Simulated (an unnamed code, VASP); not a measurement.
# FeS2: VASP beside the unnamed code

```
Fe S
1.0
     4.44740    0.00000    0.00000
     0.00000    5.42870    0.00000
     0.00000    0.00000    3.38520
Fe S
2 4
Direct
  0.00000 0.00000 0.00000
  0.50000 0.50000 0.50000
  0.19990 0.37804 0.00000
  0.80010 0.62196 0.00000
  0.69990 0.12196 0.50000
  0.30010 0.87804 0.50000
```

Alike in both runs: task single point; functional PBE; k mesh 5 × 4 × 7; occupations fermi-dirac, width 0.05 eV; collinear spin; Hubbard terms Fe d U = 5.3 eV.

|  | VASP | unnamed code |
| --- | --- | --- |
| version | VASP 6.6.1 | unnamed code |
| potentials or method | VASP PAW PBE potentials, release 64 (Fe, S) | PAW, plane waves, scalar-relativistic |
| plane-wave cutoff (eV) | 600 | 420 |
| valence electrons in the cell | 40 | 56 |

VASP gave:

* pressure (GPa): 7.0
* traceless stress, the component that is largest in VASP (GPa): 2.68
* rms of the force components (eV/Å): 0.469

**Question.** Estimate the unnamed code's values.

**Answer.** Pressure (GPa): 7.2; traceless stress, the component that is largest in VASP (GPa): 3.24; rms of the force components (eV/Å): 0.497.

The programs project onto different local orbitals, so the same U acts differently, and such runs can settle in different states. Atom by atom the forces differ by 0.030 eV/Å (rms over components). VASP's potentials hold 40 valence electrons a cell and the unnamed code's 56, so a difference there can come from the potentials and not from the codes. The unnamed code's warnings: no starting moments, stability check not made.
